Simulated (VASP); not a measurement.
Write the native input for VASP 6.6.1 that does the following.

```
Task                   : single point
Functional             : PBEsol
Potentials or basis    : VASP PAW PBE potentials, release 64 (Co, W_sv)
Cutoff                 : 520 eV
k mesh                 : 12 × 12 × 12
Occupations            : gaussian, width 0.15 eV
Spin                   : no spin polarisation
Dipole correction      : no
Further INCAR settings : ALGO = Fast; EDIFF = 1e-07; NBANDS = 34
```

The structure of CoW3 lies in POSCAR:

```
CoW3
1.0
    3.8582449768      0.0000000000      0.0000000000
    0.0000000000      3.8582449768      0.0000000000
    0.0000000000      0.0000000000      3.7617888524
Co W
1 3
Direct
    0.0000000000      0.0000000000      0.0000000000
    0.0000000000      0.5000000000      0.5000000000
    0.5000000000      0.0000000000      0.5000000000
    0.5000000000      0.5000000000      0.0000000000
```

This cell differs from its parent crystal: strain +0.000 along x and y, -0.025 along z.

These files were run (other wordings do the same):

INCAR

```
PREC = Accurate
ENCUT = 520
EDIFF = 1E-7
ISMEAR = 0
SIGMA = 0.15
LREAL = F
LASPH = T
NELM = 60
ALGO = Fast
ISIF = 2
LWAVE = F
LCHARG = F
GGA = PS
NBANDS = 34
```

KPOINTS

```
regular mesh
0
Gamma
  12 12 12
```

Potentials or basis: VASP PAW PBE potentials, release 64 (Co, W_sv).

Command:

```console
$ cat potpaw_PBE.64/Co/POTCAR potpaw_PBE.64/W_sv/POTCAR > POTCAR
$ mpirun -np 1 vasp_std > vasp.out
```

It gave:

```
Pressure               : 8.7 GPa
Band gap on the k mesh : zero (an odd number of electrons rules out a gap without spin polarisation)
```

Caveat: the cell differs from its parent crystal (strain +0.000 along x and y, -0.025 along z); the cell stands under pressure; the PAW data sets were made with another functional, which shifts forces and pressure a little; spin-orbit coupling is left out, which moves the levels of the heavy elements; the run has no spin polarisation.

Run time: 3.7 min on 1 thread of Intel(R) Xeon(R) 6975P-C (Granite Rapids), on a shared host, peak memory 0.39 GiB.
